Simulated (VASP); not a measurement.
**Ti: single point with PBE**

Ti:

```
Ti
1.0
    -2.05586   -2.05586    0.00000
     2.05586   -2.05586    0.00000
    -0.41117   -0.41117   13.13515
Ti
6
Direct
  0.82784 0.00000 0.86082
  0.48435 0.50000 0.07824
  0.95305 0.00000 0.23476
  0.42175 0.50000 0.39127
  0.89044 0.00000 0.54779
  0.35914 0.50000 0.70431
```

This cell differs from its parent crystal: the part above a cut slid along it.

| Property | Result |
| --- | --- |
| Program | VASP 6.6.1 |
| Task | single point |
| Functional | PBE |
| Potentials or basis | VASP PAW PBE potentials, release 64 (Ti_sv) |
| Cutoff | 520 eV |
| k mesh | 15 × 15 × 4 |
| Occupations | gaussian, width 0.15 eV |
| Spin | no spin polarisation |

| Item | Value |
| --- | --- |
| Pressure | -4.2 GPa |
| Largest force | 0.382 eV/Å |
| Band gap on the k mesh | zero (bands 36 and 37 overlap by 0.71 eV) |

Forces in eV/Å, atoms in the order of the input:
```
Ti  -0.106 -0.106  0.147
Ti   0.106  0.106 -0.147
Ti  -0.027 -0.027 -0.380
Ti   0.007  0.007 -0.017
Ti  -0.007 -0.007  0.017
Ti   0.027  0.027  0.380
```

Stress tensor (GPa, compression positive):
```
-4.35 -0.11  0.23
-0.11 -4.35  0.23
 0.23  0.23 -3.92
```

Levels at points of the mesh, in eV from the Fermi level:
```csv
k point,band 33,band 34,band 35,band 36,band 37,band 38,band 39,band 40
"(0.00, 0.00, 0.00)",-0.89,-0.36,-0.21,0.23,0.73,0.96,0.98,1.24
"(0.00, 0.00, 0.50)",-0.81,-0.34,-0.28,0.31,0.70,0.99,1.00,1.19
```

It took 2.1 h on 1 thread of Oxide Virtual Turin-like Processor, on a shared host, peak memory 0.81 GiB.

Caveat: the cell differs from its parent crystal (the part above a cut slid along it); the cell stands under tension.
